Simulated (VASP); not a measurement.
# Ga2SeS3 (P-4m2) in VASP: single point with PBE

Aim: the single point of Ga2SeS3 with PBE.

Everything below comes from runs of VASP 6.6.1. Logs are shortened: lines on timing, memory, paths and dates and some standing lists are left out, and cuts for length are marked.

### 1 The cell of the first run

The structure is tetragonal, space group P-4m2 (No. 115). Conventional cell: a = 4.693 Å, b = 4.693 Å, c = 5.428 Å, α = 90.00°, β = 90.00°, γ = 90.00°. Within 3.5 Å of Ga (site symmetry 2mm) lie 6 S at 2.65 to 2.78 Å and 2 Se at 2.78 Å. Within 3.6 Å of Se (site symmetry -4m2) lie 6 S at 2.71 to 3.32 Å and 4 Ga at 2.78 Å. Within 3.5 Å of S (site symmetry -4m2) lie 4 Ga at 2.65 Å and 6 S at 2.71 to 3.32 Å. S (site symmetry -4m2) has 4 Ga at 2.65 Å and 2 Se at 2.71 Å and 4 S at 3.32 Å within 3.5 Å. S (site symmetry -4m2) has 2 S at 2.71 Å and 4 Ga at 2.78 Å and 4 Se at 3.32 Å within 3.6 Å.

The cell was generated, and may not be a known phase.

### 2 Single point, PBE

INCAR

```
SYSTEM = Ga2SeS3
ALGO = Normal
EDIFF = 1E-6
ENCUT = 500
GGA = PE
GGA_COMPAT = .False.
ISIF = 2
ISMEAR = 0
LASPH = .True.
LCHARG = .False.
LREAL = .False.
LWAVE = .False.
NBANDS = 34
NELM = 120
PREC = Accurate
SIGMA = 0.15
```

KPOINTS

```
k-points
0
Gamma
  3 3 2
  0 0 0
```

POSCAR

```
Ga2SeS3
1.0
    4.6934080130      0.0000000000      0.0000000000
    0.0000000000      4.6934080130      0.0000000000
    0.0000000000      0.0000000000      5.4284221905
Ga Se S
2 1 3
Direct
    0.0000000000      0.5000000000      0.2257314283
    0.5000000000      0.0000000000      0.7742685717
    0.0000000000      0.0000000000      0.5000000000
    0.5000000000      0.5000000000      0.0000000000
    0.0000000000      0.0000000000      0.0000000000
    0.5000000000      0.5000000000      0.5000000000
```

Potentials or basis: VASP PAW PBE potentials, release 64 (Ga_d, Se, S).

Launch:

```bash
cat potpaw_PBE.64/Ga_d/POTCAR potpaw_PBE.64/Se/POTCAR potpaw_PBE.64/S/POTCAR > POTCAR
mpirun -np 1 vasp_std > vasp.out
```

OUTCAR:

```text
SYSTEM = Ga2SeS3
   EDIFF = 1E-6
   ENCUT = 500
   GGA = PE
   ISIF = 2
   ISMEAR = 0
   LASPH = .True.
   LREAL = .False.
   NELM = 120
   PREC = Accurate

 ion  position               nearest neighbor table
   1  0.000  0.500  0.226-   4 2.65   5 2.65   5 2.65   4 2.65   3 2.78   3 2.78   6 2.78   6 2.78

   2  0.500  0.000  0.774-   4 2.65   5 2.65   4 2.65   5 2.65   3 2.78   6 2.78   3 2.78   6 2.78

   3  0.000  0.000  0.500-   5 2.71   5 2.71   1 2.78   2 2.78   1 2.78   2 2.78
   4  0.500  0.500  0.000-   1 2.65   2 2.65   2 2.65   1 2.65   6 2.71   6 2.71
   5  0.000  0.000  0.000-   1 2.65   2 2.65   1 2.65   2 2.65   3 2.71   3 2.71
   6  0.500  0.500  0.500-   4 2.71   4 2.71   1 2.78   2 2.78   2 2.78   1 2.78

  LATTYP: Found a simple tetragonal cell.
 ALAT       =     4.6934080130
 C/A-ratio  =     1.1566056425

  Lattice vectors:

 A1 = (   4.6934080130,   0.0000000000,   0.0000000000)
 A2 = (   0.0000000000,   4.6934080130,   0.0000000000)
 A3 = (   0.0000000000,   0.0000000000,   5.4284221905)

Analysis of symmetry for initial positions (statically):
=====================================================================
 Subroutine PRICEL returns:
 Original cell was already a primitive cell.

 Routine SETGRP: Setting up the symmetry group for a
 simple tetragonal supercell.

 Subroutine GETGRP returns: Found  8 space group operations
 (whereof  8 operations were pure point group operations)
 out of a pool of 16 trial point group operations.

The static configuration has the point symmetry D_2d.

Analysis of symmetry for dynamics (positions and initial velocities):
=====================================================================
 Subroutine PRICEL returns:
 Original cell was already a primitive cell.

 Routine SETGRP: Setting up the symmetry group for a
 simple tetragonal supercell.

 Subroutine GETGRP returns: Found  8 space group operations
 (whereof  8 operations were pure point group operations)
 out of a pool of 16 trial point group operations.

The dynamic configuration has the point symmetry D_2d.

 Subroutine INISYM returns: Found  8 space group operations
 (whereof  8 operations are pure point group operations),
 and found     1 'primitive' translations

----------------------------------------------------------------------------------------

                                     Primitive cell

  volume of cell :     119.5777

  direct lattice vectors                    reciprocal lattice vectors
     4.693408013  0.000000000  0.000000000     0.213064792  0.000000000  0.000000000
     0.000000000  4.693408013  0.000000000     0.000000000  0.213064792  0.000000000
     0.000000000  0.000000000  5.428422191     0.000000000  0.000000000  0.184215591

  length of vectors
     4.693408013  4.693408013  5.428422191     0.213064792  0.213064792  0.184215591

  position of ions in fractional coordinates (direct lattice)
     0.000000000  0.500000000  0.225731428
     0.500000000  0.000000000  0.774268572
     0.000000000  0.000000000  0.500000000
     0.500000000  0.500000000  0.000000000
     0.000000000  0.000000000  0.000000000
     0.500000000  0.500000000  0.500000000

  ion indices of the primitive-cell ions
   primitive index   ion index
                 1           1
                 2           2
                 3           3
                 4           4
                 5           5
                 6           6

----------------------------------------------------------------------------------------

 KPOINTS: k-points

Automatic generation of k-mesh.
 Grid dimensions read from file:
 generate k-points for:    3    3    2

 Generating k-lattice:

  Cartesian coordinates                     Fractional coordinates (reciprocal lattice)
     0.071021597  0.000000000  0.000000000     0.333333333  0.000000000  0.000000000
     0.000000000  0.071021597  0.000000000     0.000000000  0.333333333  0.000000000
     0.000000000  0.000000000  0.092107795     0.000000000  0.000000000  0.500000000

  Length of vectors
     0.071021597  0.071021597  0.092107795

  Shift w.r.t. Gamma in fractional coordinates (k-lattice)
     0.000000000  0.000000000  0.000000000

 Subroutine IBZKPT returns following result:
 ===========================================

 Found      6 irreducible k-points:

 Following reciprocal coordinates:
            Coordinates               Weight
  0.000000  0.000000  0.000000      1.000000
  0.333333  0.000000  0.000000      4.000000
  0.333333  0.333333  0.000000      4.000000
  0.000000  0.000000  0.500000      1.000000
  0.333333  0.000000  0.500000      4.000000
  0.333333  0.333333  0.500000      4.000000
   k-points           NKPTS =      6   k-points in BZ     NKDIM =      6   number of bands    NBANDS=     34
   number of dos      NEDOS =    301   number of ions     NIONS =      6
   total plane-waves  NPLWV =  51840
   dimension x,y,z NGX =    36 NGY =   36 NGZ =   40
   dimension x,y,z NGXF=    72 NGYF=   72 NGZF=   80
   ions per type =               2   1   3
   NGX,Y,Z   is equivalent  to a cutoff of  12.75, 12.75, 12.25 a.u.
   NGXF,Y,Z  is equivalent  to a cutoff of  25.50, 25.50, 24.50 a.u.
 SYSTEM =  Ga2SeS3
   PREC   = accura    normal or accurate (medium, high low for compatibility)
   ISTART =      0    job   : 0-new  1-cont  2-samecut
   ICHARG =      2    charge: 1-file 2-atom 10-const
   ISPIN  =      1    spin polarized calculation?
   LNONCOLLINEAR =      F non collinear calculations
   LSORBIT =      F    spin-orbit coupling
   LASPH  =      T    aspherical Exc in radial PAW
   ENCUT  =  500.0 eV  36.75 Ry    6.06 a.u.   8.56  8.56  9.90*2*pi/ulx,y,z
   NELM   =    120;   NELMIN=  2; NELMDL= -5     # of ELM steps
   EDIFF  = 0.1E-05   stopping-criterion for ELM
   LREAL  =      F    real-space projection
   EDIFFG = 0.1E-04   stopping-criterion for IOM
   NSW    =      0    number of steps for IOM
   IBRION =     -1    ionic relax: 0-MD 1-quasi-New 2-CG
   NFREE  =      0    steps in history (QN), initial steepest desc. (CG)
   ISIF   =      2    stress and relaxation
   ISYM   =      2    0-nonsym 1-usesym 2-fastsym
   POTIM  = 0.5000    time-step for ionic-motion
   TEBEG  =    0.0;   TEEND  =   0.0 temperature during run
   PSTRESS=    0.0 pullay stress
   NELECT =      50.0000    total number of electrons
   NUPDOWN=      -1.0000    fix difference up-down
   EMIN   =  10.00;   EMAX   =-10.00  energy-range for DOS
   EFERMI =   0.00;   METHOD = LEGACY
   ISMEAR =     0;   SIGMA  =   0.15  broadening in eV -4-tet -1-fermi 0-gaus
   EFERMI_NEDOS =   21; number of points for ismear=-14 and -15
   IALGO  =     38    algorithm
   IMIX   =      4    mixing-type and parameters
     AMIX     =   0.40;   BMIX     =  1.00
     AMIX_MAG =   1.60;   BMIX_MAG =  1.00
  volume/ion in A,a.u.               =      19.93       134.49
  Fermi-wavevector in a.u.,A,eV,Ry     =   1.224188  2.313380 20.390181  1.498636
  Thomas-Fermi vector in A             =   2.359272
   LORBIT       =      0    0 simple, 1 ext, 2 COOP (PROOUT), +10 PAW based schemes
   GGA     = PE    functional components
   LHFCALC =     F    Hartree Fock is set to
   AEXX    =    0.0000 exact exchange contribution
   IVDW    =     0    specifies the selected vdW correction
   LEPSILON=     F    determine dielectric tensor
   LRPA    =     F    only Hartree local field effects (RPA)
 non-spin polarized calculation
 Gauss-broadening in eV      SIGMA  =   0.15
  energy-cutoff  :      500.00
  volume of cell :      119.58
 maximum number of plane-waves:      3068
 NGX is ok and might be reduce to    36

 number of electron      49.9999995 magnetization

 Free energy of the ion-electron system (eV)
  ---------------------------------------------------
  ext. energy  EPLUGINS =         0.00000000
  ---------------------------------------------------
  free energy    TOTEN  =       -21.52919760 eV

  energy without entropy =      -21.49404754  energy(sigma->0) =      -21.51162257

 E-fermi :   4.8593     XC(G=0): -10.0773

 val. band max:        4.8205254723   @ k =   0.3333   0.3333   0.5000
 cond. band min:       5.0802363632   @ k =   0.3333   0.3333   0.0000
 fundamental gap:      0.2597108909
 Fermi energy:         4.8592926250

 k-point     1 :       0.0000    0.0000    0.0000
  band No.  band energies     occupation
      1     -10.3356      2.00000
      2     -10.1573      2.00000
      3     -10.1232      2.00000
      4     -10.1146      2.00000
      5     -10.1146      2.00000
      6     -10.0893      2.00000
[... 26 lines left out ...]
     33      10.4109      0.00000
     34      12.0058      0.00000

 k-point     2 :       0.3333    0.0000    0.0000
  band No.  band energies     occupation
      1     -10.2651      2.00000
      2     -10.1654      2.00000
      3     -10.1350      2.00000
      4     -10.1163      2.00000
      5     -10.1086      2.00000
      6     -10.0936      2.00000
[... 26 lines left out ...]
     33      10.2900      0.00000
     34      10.9457      0.00000

 k-point     3 :       0.3333    0.3333    0.0000
  band No.  band energies     occupation
      1     -10.1906      2.00000
      2     -10.1714      2.00000
      3     -10.1543      2.00000
      4     -10.1136      2.00000
      5     -10.0927      2.00000
      6     -10.0821      2.00000
[... 26 lines left out ...]
     33      11.0117      0.00000
     34      11.7121      0.00000

 k-point     4 :       0.0000    0.0000    0.5000
  band No.  band energies     occupation
      1     -10.2327      2.00000
      2     -10.1844      2.00000
      3     -10.1070      2.00000
      4     -10.1070      2.00000
      5     -10.1030      2.00000
      6     -10.0961      2.00000
[... 26 lines left out ...]
     33      11.2194      0.00000
     34      11.2695      0.00000

 k-point     5 :       0.3333    0.0000    0.5000
  band No.  band energies     occupation
      1     -10.2348      2.00000
      2     -10.2013      2.00000
      3     -10.1131      2.00000
      4     -10.1093      2.00000
      5     -10.1083      2.00000
      6     -10.1011      2.00000
[... 26 lines left out ...]
     33      11.3132      0.00000
     34      11.4167      0.00000

 k-point     6 :       0.3333    0.3333    0.5000
  band No.  band energies     occupation
      1     -10.1851      2.00000
      2     -10.1673      2.00000
      3     -10.1560      2.00000
      4     -10.1314      2.00000
      5     -10.1082      2.00000
      6     -10.1016      2.00000
[... 26 lines left out ...]
     33      10.9799      0.00000
     34      10.9857      0.00000

------------------------ aborting loop because EDIFF is reached ----------------------------------------

  FORCE on cell =-STRESS in cart. coord.  units (eV):
  Direction    XX          YY          ZZ          XY          YZ          ZX
  --------------------------------------------------------------------------------------
  -------------------------------------------------------------------------------------
  Total       -0.0778021     -0.0778021     -0.1849050      0.0000000      0.0000000      0.0000000
  in kB       -1.0424410     -1.0424410     -2.4774733      0.0000000      0.0000000      0.0000000
  external PRESSURE =      -1.5207851 kB  Pullay stress =       0.0000000 kB

 VOLUME and BASIS-vectors are now :
 -----------------------------------------------------------------------------
  energy-cutoff  :      500.00
  volume of cell :      119.58
      direct lattice vectors                 reciprocal lattice vectors
     4.693408013  0.000000000  0.000000000     0.213064792  0.000000000  0.000000000
     0.000000000  4.693408013  0.000000000     0.000000000  0.213064792  0.000000000
     0.000000000  0.000000000  5.428422191     0.000000000  0.000000000  0.184215591

 POSITION                                       TOTAL-FORCE (eV/Angst)
 -----------------------------------------------------------------------------------
      0.00000      2.34670      1.22537        -0.000000     -0.000000     -0.028198
      2.34670      0.00000      4.20306         0.000000     -0.000000      0.028198
      0.00000      0.00000      2.71421        -0.000000     -0.000000      0.000000
      2.34670      2.34670      0.00000        -0.000000     -0.000000      0.000000
      0.00000      0.00000      0.00000        -0.000000     -0.000000      0.000000
      2.34670      2.34670      2.71421        -0.000000      0.000000      0.000000
 -----------------------------------------------------------------------------------
    total drift:                                0.000000     -0.000000      0.000000

  FREE ENERGIE OF THE ION-ELECTRON SYSTEM (eV)
  ---------------------------------------------------
  free  energy   TOTEN  =       -21.5291975975 eV

  energy  without entropy=      -21.4940475381  energy(sigma->0) =      -21.51162257
```

Wall time 19 s (1 thread of Intel Xeon 8481C, shared host); peak memory 0.22 GiB.

Results:

* Free energy: -21.5292 eV
* Pressure: -0.2 GPa
* Largest force: 0.028 eV/Å
* Band gap on the k mesh: zero (bands 25 and 26 overlap by 1.76 eV)

Forces in eV/Å, atoms in the order of the input:
```
Ga   0.000  0.000 -0.028
Ga   0.000  0.000  0.028
Se   0.000  0.000  0.000
S    0.000  0.000  0.000
S    0.000  0.000  0.000
S    0.000  0.000  0.000
```

Caveat: the k points lie up to 0.58 Å⁻¹ apart, too coarse for converged energies and pressures of a metal.

The gap in the log of VASP goes by the Fermi energy; the results here count the filled bands.